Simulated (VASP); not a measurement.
# Si16BC16 (a cell with a defect) in VASP: single point with LDA

Aim: the single point of Si16BC16 (a cell with a defect) with LDA.

Program: VASP 6.6.1. These are calculated values, not measurements. Logs are shortened: lines on timing, memory, paths and dates and some standing lists are left out, and cuts for length are marked.

## Step 1: The cell of the first run

The cell holds a defect, 33 atoms: a = 6.188 Å, b = 6.188 Å, c = 10.129 Å, α = 90.00°, β = 90.00°, γ = 120.00°.

## Step 2: Single point, LDA

The input, INCAR:

```
SYSTEM = Si16BC16
  PREC = Accurate
  ENCUT = 520
  EDIFF = 1E-6
  ISMEAR = -1
  SIGMA = 0.01
  LREAL = Auto
  LASPH = .TRUE.
  NELM = 120
  ALGO = Normal
  ISIF = 2
  LWAVE = .FALSE.
  LCHARG = .FALSE.
  NELECT = 130.0
  NBANDS = 88
  GGA_COMPAT = .FALSE.
```

The input, KPOINTS:

```
Automatic mesh
0
Gamma
  1 1 1
  0.25 0.25 0.25
```

The input, POSCAR:

```
Si16BC16
1.0
    6.1879230300      0.0000000600      0.0000000000
   -3.0939615600      5.3588985100      0.0000000000
    0.0000000000      0.0000000000     10.1287833600
Si C B
16 16 1
Direct
    0.3263390900      0.1620367000      0.9355204300
    0.1641532800      0.3332346600      0.4363331600
   -0.0021737000     -0.0033053500      0.6849708500
   -0.0011806400      0.0047254000      0.1894683600
    0.3075547500      0.6928823300      0.9509637500
    0.1660832600      0.8336951600      0.4391948500
    0.0007045600      0.4932339000      0.6893575900
   -0.0067571300      0.5040646800      0.1928508100
    0.8306307600      0.1665044000      0.9395851300
    0.6671520400      0.3325644400      0.4364329400
    0.5052610100     -0.0043097200      0.6875224300
    0.4975853500      0.0089131900      0.1925021600
    0.8418757600      0.6769386000      0.9414075800
    0.6657687500      0.8338732700      0.4365464100
    0.5314035300      0.4376626400      0.6672956300
    0.4964272200      0.5092996800      0.1856283800
    0.3237635900      0.1330002300      0.7485524100
    0.1634718800      0.3393781400      0.2483159500
   -0.0011770600     -0.0009547900      0.4997894700
   -0.0014382900      0.0057229200      0.0031474800
    0.3252316900      0.6858376600      0.7715996600
    0.1630497100      0.8387278800      0.2524941900
    0.0014151800      0.4994991400      0.5015999400
   -0.0166670600      0.4970186600      0.0085555300
    0.8367236100      0.1621292100      0.7538988800
    0.6609501700      0.3425874300      0.2498958900
    0.5007635800     -0.0025170700      0.5007002900
    0.5022842100      0.0171370200      0.0083763800
    0.8431104100      0.6671639900      0.7528041200
    0.6635921300      0.8404548800      0.2486910600
    0.4980755300      0.4986768100      0.4947974900
    0.4901697000      0.5075667600     -0.0151311300
    0.4867180600      0.5838698000      0.8214515600
```

Potentials or basis: VASP PAW LDA potentials, release 64 (Si, C, B).

Command:

```sh
$ cat potpaw_LDA.64/Si/POTCAR potpaw_LDA.64/C/POTCAR potpaw_LDA.64/B/POTCAR > POTCAR
$ mpirun -np 1 vasp_std > vasp.out
```

OUTCAR:

```text
SYSTEM = Si16BC16
   PREC = Accurate
   ENCUT = 520
   EDIFF = 1E-6
   ISMEAR = -1
   LREAL = Auto
   LASPH = .TRUE.
   NELM = 120
   ISIF = 2
   NELECT = 130.0

 ion  position               nearest neighbor table
   1  0.326  0.162  0.936-  28 1.87  20 1.89  17 1.90  32 1.92  33 2.56   5 2.85  13 3.00   9 3.08
                             3 3.09   9 3.11   4 3.11  11 3.12  15 3.12  12 3.13  16 3.14
   2  0.164  0.333  0.436-  23 1.88  31 1.88  19 1.90  18 1.90   4 3.06   8 3.07  10 3.07  14 3.09
                             6 3.09   7 3.09  15 3.10   6 3.10   3 3.10  14 3.10  16 3.10  10 3.11
   3  0.998  0.997  0.685-  17 1.87  19 1.88  25 1.88  29 1.90  11 3.04   6 3.06  15 3.06   7 3.06
                            14 3.08   1 3.09   2 3.10  13 3.11   7 3.12  11 3.14   9 3.15
   4  0.999  0.005  0.189-  22 1.88  20 1.89  18 1.89  30 1.89   2 3.06  13 3.07  12 3.07  14 3.07
                             8 3.08   9 3.09  16 3.09  16 3.10   8 3.11   6 3.11   1 3.11  12 3.11
   5  0.308  0.693  0.951-  21 1.82  28 1.84  24 1.84  32 2.00  33 2.04  13 2.84   1 2.85   8 2.98
                            12 2.98   9 3.10  16 3.10   9 3.12   7 3.13  11 3.14
   6  0.166  0.834  0.439-  19 1.89  22 1.89  27 1.90  23 1.90   3 3.06   8 3.06  12 3.07   2 3.09
                            14 3.09  10 3.09  10 3.09  14 3.10   2 3.10  11 3.10   4 3.11   7 3.12
   7  0.001  0.493  0.689-  29 1.89  25 1.89  23 1.90  21 1.94  15 2.76   3 3.06  11 3.07   9 3.08
                             2 3.09  11 3.12   6 3.12  10 3.12   3 3.12   5 3.13  13 3.15
   8  0.993  0.504  0.193-  24 1.87  26 1.87  18 1.88  22 1.89   5 2.98  10 3.02   6 3.06  12 3.07
                             2 3.07   4 3.08  13 3.08  16 3.09  16 3.10   4 3.11  12 3.12   9 3.14
   9  0.831  0.167  0.940-  20 1.88  25 1.88  28 1.89  24 1.91  13 3.06   7 3.08   1 3.08   4 3.09
                            11 3.09   5 3.10   1 3.11   5 3.12  12 3.12  13 3.12   8 3.14   3 3.15
  10  0.667  0.333  0.436-  31 1.89  26 1.89  23 1.91  27 1.91  15 2.67  12 3.02   8 3.02   2 3.07
                            14 3.08   6 3.09   6 3.09  14 3.11   2 3.11  11 3.12   7 3.12
  11  0.505  0.996  0.688-  17 1.82  21 1.87  27 1.89  25 1.90  15 2.67   3 3.04   7 3.07  14 3.07
                             9 3.09   6 3.10   7 3.12  10 3.12   1 3.12   5 3.14   3 3.14
  12  0.498  0.009  0.193-  28 1.87  26 1.88  30 1.88  22 1.89   5 2.98  10 3.02   8 3.07   6 3.07
                             4 3.07  14 3.08  16 3.09  16 3.10   4 3.11   8 3.12   9 3.12   1 3.13
  13  0.842  0.677  0.941-  24 1.86  20 1.87  29 1.91  32 1.94  33 2.32   5 2.84   1 3.00   9 3.06
                             4 3.07   8 3.08  16 3.09   3 3.11   9 3.12   7 3.15
  14  0.666  0.834  0.437-  27 1.88  31 1.89  19 1.90  30 1.90  11 3.07   4 3.07  16 3.08  12 3.08
                            10 3.08   3 3.08   2 3.09   6 3.09   6 3.10   2 3.10  10 3.11
  15  0.531  0.438  0.667-  31 1.82  17 1.86  33 1.89  29 1.94  11 2.67  10 2.67   7 2.76   3 3.06
                             2 3.10   1 3.12
  16  0.496  0.509  0.186-  30 1.89  26 1.89  18 1.89  32 2.03  14 3.08   4 3.09  12 3.09  13 3.09
                             8 3.09   8 3.10  12 3.10   4 3.10   2 3.10   5 3.10   1 3.14
  17  0.324  0.133  0.749-  11 1.82  15 1.86   3 1.87   1 1.90
  18  0.163  0.339  0.248-   8 1.88   4 1.89  16 1.89   2 1.90
  19  0.999  0.999  0.500-   3 1.88   6 1.89  14 1.90   2 1.90
  20  0.999  0.006  0.003-  13 1.87   9 1.88   1 1.89   4 1.89
  21  0.325  0.686  0.772-  33 1.51   5 1.82  11 1.87   7 1.94
  22  0.163  0.839  0.252-   4 1.88   6 1.89   8 1.89  12 1.89
  23  0.001  0.499  0.502-   2 1.88   6 1.90   7 1.90  10 1.91
  24  0.983  0.497  0.009-   5 1.84  13 1.86   8 1.87   9 1.91
  25  0.837  0.162  0.754-   9 1.88   3 1.88   7 1.89  11 1.90
  26  0.661  0.343  0.250-   8 1.87  12 1.88  16 1.89  10 1.89
  27  0.501  0.997  0.501-  14 1.88  11 1.89   6 1.90  10 1.91
  28  0.502  0.017  0.008-   5 1.84  12 1.87   1 1.87   9 1.89
  29  0.843  0.667  0.753-   7 1.89   3 1.90  13 1.91  15 1.94  33 2.12
  30  0.664  0.840  0.249-  12 1.88  16 1.89   4 1.89  14 1.90
  31  0.498  0.499  0.495-  15 1.82   2 1.88  14 1.89  10 1.89
  32  0.490  0.508  0.985-  33 1.72   1 1.92  13 1.94   5 2.00  16 2.03
  33  0.487  0.584  0.821-  21 1.51  32 1.72  15 1.89   5 2.04  29 2.12  13 2.32   1 2.56

  LATTYP: Found a hexagonal cell.
 ALAT       =     6.1879230300
 C/A-ratio  =     1.6368631786

  Lattice vectors:

 A1 = (   6.1879230300,   0.0000000600,   0.0000000000)
 A2 = (  -3.0939615600,   5.3588985100,   0.0000000000)
 A3 = (   0.0000000000,   0.0000000000,  10.1287833600)

Analysis of symmetry for initial positions (statically):
=====================================================================
 Subroutine PRICEL returns:
 Original cell was already a primitive cell.

 Routine SETGRP: Setting up the symmetry group for a
 hexagonal supercell.

 Subroutine GETGRP returns: Found  1 space group operations
 (whereof  1 operations were pure point group operations)
 out of a pool of 24 trial point group operations.

The static configuration has the point symmetry C_1 .

Analysis of symmetry for dynamics (positions and initial velocities):
=====================================================================
 Subroutine PRICEL returns:
 Original cell was already a primitive cell.

 Routine SETGRP: Setting up the symmetry group for a
 hexagonal supercell.

 Subroutine GETGRP returns: Found  1 space group operations
 (whereof  1 operations were pure point group operations)
 out of a pool of 24 trial point group operations.

The dynamic configuration has the point symmetry C_1 .

 Subroutine INISYM returns: Found  1 space group operations
 (whereof  1 operations are pure point group operations),
 and found     1 'primitive' translations

[... 97 lines left out ...]
    -0.000000002  0.186605511  0.000000000     0.000000000  1.000000000  0.000000000
     0.000000000  0.000000000  0.098728541     0.000000000  0.000000000  1.000000000

  Length of vectors
     0.186605511  0.186605511  0.098728541

  Shift w.r.t. Gamma in fractional coordinates (k-lattice)
     0.250000000  0.250000000  0.250000000

 Subroutine IBZKPT returns following result:
 ===========================================

 Found      6 irreducible k-points:

 Following reciprocal coordinates:
            Coordinates               Weight
  0.250000  0.250000  0.250000      2.000000
 -0.250000  0.500000  0.250000      2.000000
  0.500000  0.250000  0.250000      2.000000
 -0.250000 -0.250000  0.250000      2.000000
  0.250000  0.500000  0.250000      2.000000
  0.500000 -0.250000  0.250000      2.000000
   k-points           NKPTS =      6   k-points in BZ     NKDIM =      6   number of bands    NBANDS=     88
   number of dos      NEDOS =    301   number of ions     NIONS =     33
   total plane-waves  NPLWV = 184320
   dimension x,y,z NGX =    48 NGY =   48 NGZ =   80
   dimension x,y,z NGXF=    96 NGYF=   96 NGZF=  160
   ions per type =              16  16   1
   NGX,Y,Z   is equivalent  to a cutoff of  12.90, 12.90, 13.13 a.u.
   NGXF,Y,Z  is equivalent  to a cutoff of  25.79, 25.79, 26.26 a.u.
 SYSTEM =  Si16BC16
   PREC   = accura    normal or accurate (medium, high low for compatibility)
   ISTART =      0    job   : 0-new  1-cont  2-samecut
   ICHARG =      2    charge: 1-file 2-atom 10-const
   ISPIN  =      1    spin polarized calculation?
   LNONCOLLINEAR =      F non collinear calculations
   LSORBIT =      F    spin-orbit coupling
   LASPH  =      T    aspherical Exc in radial PAW
   ENCUT  =  520.0 eV  38.22 Ry    6.18 a.u.  11.51 11.51 18.83*2*pi/ulx,y,z
   NELM   =    120;   NELMIN=  2; NELMDL= -5     # of ELM steps
   EDIFF  = 0.1E-05   stopping-criterion for ELM
   LREAL  =      T    real-space projection
   EDIFFG = 0.1E-04   stopping-criterion for IOM
   NSW    =      0    number of steps for IOM
   IBRION =     -1    ionic relax: 0-MD 1-quasi-New 2-CG
   NFREE  =      0    steps in history (QN), initial steepest desc. (CG)
   ISIF   =      2    stress and relaxation
   ISYM   =      2    0-nonsym 1-usesym 2-fastsym
   POTIM  = 0.5000    time-step for ionic-motion
   TEBEG  =    0.0;   TEEND  =   0.0 temperature during run
   PSTRESS=    0.0 pullay stress
   NELECT =     130.0000    total number of electrons
   NUPDOWN=      -1.0000    fix difference up-down
   EMIN   =  10.00;   EMAX   =-10.00  energy-range for DOS
   EFERMI =   0.00;   METHOD = LEGACY
   ISMEAR =    -1;   SIGMA  =   0.01  broadening in eV -4-tet -1-fermi 0-gaus
   EFERMI_NEDOS =   21; number of points for ismear=-14 and -15
   IALGO  =     38    algorithm
   IMIX   =      4    mixing-type and parameters
     AMIX     =   0.40;   BMIX     =  1.00
     AMIX_MAG =   1.60;   BMIX_MAG =  1.00
  volume/ion in A,a.u.               =      10.18        68.68
  Fermi-wavevector in a.u.,A,eV,Ry     =   1.193063  2.254562 19.366523  1.423399
  Thomas-Fermi vector in A             =   2.329086
   LORBIT       =      0    0 simple, 1 ext, 2 COOP (PROOUT), +10 PAW based schemes
   GGA     = CA    functional components
   LHFCALC =     F    Hartree Fock is set to
   AEXX    =    0.0000 exact exchange contribution
   IVDW    =     0    specifies the selected vdW correction
   LEPSILON=     F    determine dielectric tensor
   LRPA    =     F    only Hartree local field effects (RPA)
 non-spin polarized calculation
  energy-cutoff  :      520.00
  volume of cell :      335.88
 maximum number of plane-waves:      9024
 NGX is ok and might be reduce to    48

 number of electron     130.0000000 magnetization

 Free energy of the ion-electron system (eV)
  ---------------------------------------------------
  ext. energy  EPLUGINS =         0.00000000
  ---------------------------------------------------
  free energy    TOTEN  =      -282.31568736 eV

  energy without entropy =     -282.31568736  energy(sigma->0) =     -282.31568736

 E-fermi :  10.0741     XC(G=0): -11.5705

 val. band max:        9.7945309539   @ k =  -0.2500   0.5000   0.2500
 cond. band min:      10.8931543927   @ k =  -0.2500   0.5000   0.2500
 fundamental gap:      1.0986234388
 Fermi energy:        10.0740953421

 k-point     1 :       0.2500    0.2500    0.2500
  band No.  band energies     occupation
      1      -6.7869      2.00000
      2      -5.9724      2.00000
      3      -5.6757      2.00000
      4      -5.5556      2.00000
      5      -4.9971      2.00000
      6      -4.8867      2.00000
[... 469 lines left out ...]
     76      13.2936      0.00000
     77      13.4605      0.00000
 [bands above 77 left out]

------------------------ aborting loop because EDIFF is reached ----------------------------------------

  FORCE on cell =-STRESS in cart. coord.  units (eV):
  Direction    XX          YY          ZZ          XY          YZ          ZX
  --------------------------------------------------------------------------------------
  -------------------------------------------------------------------------------------
  Total      -21.3197311    -18.9856919    -15.4192664     -6.4214490      4.0648822     -4.3593384
  in kB     -101.6985091    -90.5647707    -73.5523537    -30.6313333     19.3901346    -20.7947376
  external PRESSURE =     -88.6052111 kB  Pullay stress =       0.0000000 kB

 VOLUME and BASIS-vectors are now :
 -----------------------------------------------------------------------------
  energy-cutoff  :      520.00
  volume of cell :      335.88
      direct lattice vectors                 reciprocal lattice vectors
     6.187923030  0.000000060  0.000000000     0.161605112  0.093302757  0.000000000
    -3.093961560  5.358898510  0.000000000    -0.000000002  0.186605511  0.000000000
     0.000000000  0.000000000 10.128783360     0.000000000  0.000000000  0.098728541

 POSITION                                       TOTAL-FORCE (eV/Angst)
 -----------------------------------------------------------------------------------
      1.51803      0.86834      9.47568        -0.057397      0.059146      0.044973
     -0.01525      1.78577      4.41952         0.101153     -0.095207     -0.004860
      3.09074      5.34119      6.93792         0.234422     -0.159478     -0.035931
      6.16600      0.02532      1.91908        -0.094784      0.064915     -0.020649
     -0.24063      3.71309      9.63211        -0.083971      0.092085      0.076477
     -1.55171      4.46769      4.44851         0.071313     -0.054596      0.043742
[... 25 lines left out ...]
      1.46274      2.72000      9.97552         0.011804      0.061592      0.067874
      1.20530      3.12890      8.32030         0.167397     -0.256061      0.191620
 -----------------------------------------------------------------------------------
    total drift:                                0.005994      0.017422     -0.011335

  FREE ENERGIE OF THE ION-ELECTRON SYSTEM (eV)
  ---------------------------------------------------
  free  energy   TOTEN  =      -282.3156873608 eV

  energy  without entropy=     -282.3156873608  energy(sigma->0) =     -282.31568736
```

Wall time 5.2 min (1 thread of Intel Xeon (Emerald Rapids), shared host); peak memory 0.39 GiB.

Results:

```
Free energy   : -282.3157 eV
Largest force : 0.361 eV/Å
```

Forces in eV/Å, atoms in the order of the input:
```
Si  -0.057  0.059  0.045
Si   0.101 -0.095 -0.005
Si   0.234 -0.159 -0.036
Si  -0.095  0.065 -0.021
Si  -0.084  0.092  0.076
Si   0.071 -0.055  0.044
Si   0.030  0.127 -0.112
Si  -0.049  0.050 -0.009
Si  -0.128  0.111  0.026
Si   0.104  0.008 -0.097
Si   0.022 -0.285 -0.038
Si  -0.125  0.116 -0.018
Si  -0.157  0.045 -0.092
Si   0.149 -0.046 -0.027
Si   0.022  0.213  0.253
Si  -0.163  0.018 -0.025
C   -0.162  0.293 -0.099
C    0.128 -0.062  0.059
C   -0.146  0.082 -0.017
C    0.177 -0.148  0.087
C    0.114  0.066  0.020
C    0.176 -0.101 -0.055
C   -0.191  0.059  0.020
C    0.204  0.030 -0.096
C   -0.123  0.075 -0.059
C    0.115 -0.190 -0.050
C   -0.131  0.047  0.044
C   -0.022 -0.189 -0.129
C   -0.322  0.016 -0.062
C    0.180 -0.109  0.034
C   -0.053  0.062  0.079
C    0.012  0.062  0.068
B    0.167 -0.256  0.192
```

Levels at points of the mesh, in eV from the Fermi level:
```tsv
k point	band 61	band 62	band 63	band 64	band 65	band 66	band 67	band 68	band 69	band 70
(0.25, 0.25, 0.25)	-3.32	-3.20	-2.99	-2.70	-0.44	0.86	1.30	1.43	1.65	1.98
```

Caveat: the k points lie up to 0.59 Å⁻¹ apart; the cell carries a net charge on a neutralising background, which shifts energy and pressure; the cell is charged against a uniform background, so pressure and absolute levels hang on convention.
